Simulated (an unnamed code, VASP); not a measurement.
# Two plane-wave programs on Zn2Ga3Si3N8

```xyz
16
Lattice="0.0000 -0.0028 -5.1071 3.1598 5.5315 0.0030 3.1598 -5.5315 -0.0030" Properties=species:S:1:pos:R:3 pbc="T T T"
N     1.5744   -0.9023   -3.0435
N     3.0033   -3.7679   -3.3541
N     3.3052    1.7636   -3.3512
N     4.7341   -0.7595   -3.0490
N     3.1654   -2.0363   -0.5701
N     1.5744    1.0745   -0.5307
N     4.7341    1.1027   -0.8044
N     3.1431    3.4953   -0.5672
Si    3.1447   -3.6707   -0.0639
Si    3.1637    1.8608   -0.0610
Si    4.7341    0.9347   -2.6424
Zn    1.5744   -0.9609    0.0558
Zn    4.7341   -0.9448    0.0220
Ga    3.1546   -1.8300   -2.4973
Ga    1.5744    0.9417   -2.5665
Ga    3.1539    3.7016   -2.4944
```

Alike in both runs: functional PBE; k mesh 3 × 3 × 3; occupations gaussian, width 0.1 eV; no spin polarisation.

The unnamed code relaxed the structure, and its values are those at the end. VASP's run is a single point on that final structure, the one shown.

|  | VASP | unnamed code |
| --- | --- | --- |
| version | VASP 6.6.1 | unnamed code |
| potentials or method | VASP PAW PBE potentials, release 64 (N, Si, Zn, Ga_d) | scalar-relativistic, plane waves, PAW |
| plane-wave cutoff (eV) | 520 | 420 |
| valence electrons in the cell | 115 | 115 |

```csv
,VASP,unnamed code,unnamed code less VASP
gap on the k mesh at the Fermi level (eV),none,none,-
pressure (GPa),0.2,0.0,-0.18
rms of the force components (eV/Å),0.017,0.003,-0.0134
```

A gap of «none» marks a metal or a gap that the smearing closes.

The k mesh is coarse, so the values compare programs but aren't converged.

Run times:

- unnamed code: 129 s of wall time on 4 threads of an Arm Neoverse N1, started by `dft run input.yaml --threads 4 --pin off --max-ram 9216MiB --backend cpu --events-out ev --progress --plain --runs-dir out`.

Each time is that of a single run on a host shared with other jobs, which can slow it. The unnamed code's time covers its whole relaxation, of 11 steps. The unnamed code was a development build.
